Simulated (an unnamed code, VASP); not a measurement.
# K2Be2Pt in VASP and in the unnamed code

```
CELL_PARAMETERS angstrom
5.30180 0.00000 0.00000
-2.65090 4.59149 0.00000
0.00000 0.00000 6.70002
ATOMIC_POSITIONS crystal
K 0.33333 0.66667 0.50000
K 0.66667 0.33333 0.50000
Be 0.33333 0.66667 0.00000
Be 0.66667 0.33333 0.00000
Pt 0.00000 0.00000 0.50000
```

Alike in both runs: functional PBE; k mesh 6 × 6 × 4; occupations gaussian, width 0.1 eV; no spin polarisation.

The unnamed code relaxed the structure, and its values are those at the end. VASP's run is a single point on that final structure, the one shown.

|  | VASP | unnamed code |
| --- | --- | --- |
| version | VASP 6.6.1 | unnamed code |
| potentials or method | VASP PAW PBE potentials, release 64 (K_sv, Be, Pt) | scalar-relativistic, plane waves, PAW |
| plane-wave cutoff (eV) | 520 | 420 |
| valence electrons in the cell | 32 | 40 |

The unnamed code gave:

| Item | Value |
| --- | --- |
| gap on the k mesh at the Fermi level (eV) | none |
| pressure (GPa) | 0.0 |

Problem. What did VASP give for the same quantities?

Solution. gap on the k mesh at the Fermi level (eV): none; pressure (GPa): 0.1.

A gap of «none» marks a metal or a gap that the smearing closes. With one functional, cell and mesh, what is left measures potentials, basis and numerics. VASP's potentials hold 32 valence electrons a cell and the unnamed code's 40, so a difference there can come from the potentials and not from the codes.

Neither program's run includes spin-orbit coupling.

Run times:

- unnamed code: 41 s of wall time on 1 thread of an Arm Neoverse V2, started by `dft run input.yaml --threads 1 --pin off --max-ram 2560MiB --backend cpu --events-out ev --progress --plain --runs-dir out`.

Each time is that of a single run on a shared host, so it is rough. The unnamed code's time covers its whole relaxation, of 12 steps. The unnamed code was a development build.
